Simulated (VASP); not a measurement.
Set up this calculation in VASP 6.6.1, as the native input.

| Property | Result |
| --- | --- |
| Task | single point |
| Functional | PBE |
| Potentials or basis | VASP PAW PBE potentials, release 64 (Al, Ge_d, Sb, H) |
| Cutoff | 500 eV |
| k mesh | 5 × 5 × 5 |
| Occupations | gaussian, width 0.15 eV |
| Spin | no spin polarisation |
| Dipole correction | no |
| Further INCAR settings | ALGO = Normal; EDIFF = 1e-06; NBANDS = 20 |

The structure of AlGeSbH2 lies in POSCAR:

```
AlGeSbH2
1.0
   -1.9886082692      1.9886082692      4.7932652711
    1.9886082692     -1.9886082692      4.7932652711
    1.9886082692      1.9886082692     -4.7932652711
Al Ge Sb H
1 1 1 2
Direct
    0.7500000000      0.2500000000      0.5000000000
    0.2500000000      0.7500000000      0.5000000000
    0.0000000000      0.0000000000      0.0000000000
    0.7017164751      0.7017164751      0.0000000000
    0.2982835249      0.2982835249      0.0000000000
```

The cell was generated, and may not be a known phase.

One way to write it, as run:

INCAR

```
SYSTEM = AlGeSbH2
PREC = Accurate ; ENCUT = 500
EDIFF = 1E-6 ; ISMEAR = 0
SIGMA = 0.15 ; LREAL = .False.
LASPH = .True. ; NELM = 120
ALGO = Normal ; ISIF = 2
LWAVE = .False. ; LCHARG = .False.
GGA = PE ; NBANDS = 20
GGA_COMPAT = .False.
```

KPOINTS

```
regular mesh
0
Gamma
  5 5 5
  0 0 0
```

Potentials or basis: VASP PAW PBE potentials, release 64 (Al, Ge_d, Sb, H).

Run with:

```console
$ cat potpaw_PBE.64/Al/POTCAR potpaw_PBE.64/Ge_d/POTCAR potpaw_PBE.64/Sb/POTCAR potpaw_PBE.64/H/POTCAR > POTCAR
$ mpirun -np 1 vasp_std > vasp.out
```

It gave:

| Property | Result |
| --- | --- |
| Pressure | 0.0 GPa |
| Largest force | 0.009 eV/Å |
| Band gap on the k mesh | zero (bands 12 and 13 overlap by 0.72 eV) |

Caveat: spin-orbit coupling is left out, which moves the levels of the heavy elements.

It took 40 s on 1 thread of Intel Xeon 8481C, with other jobs on the host, peak memory 0.27 GiB.
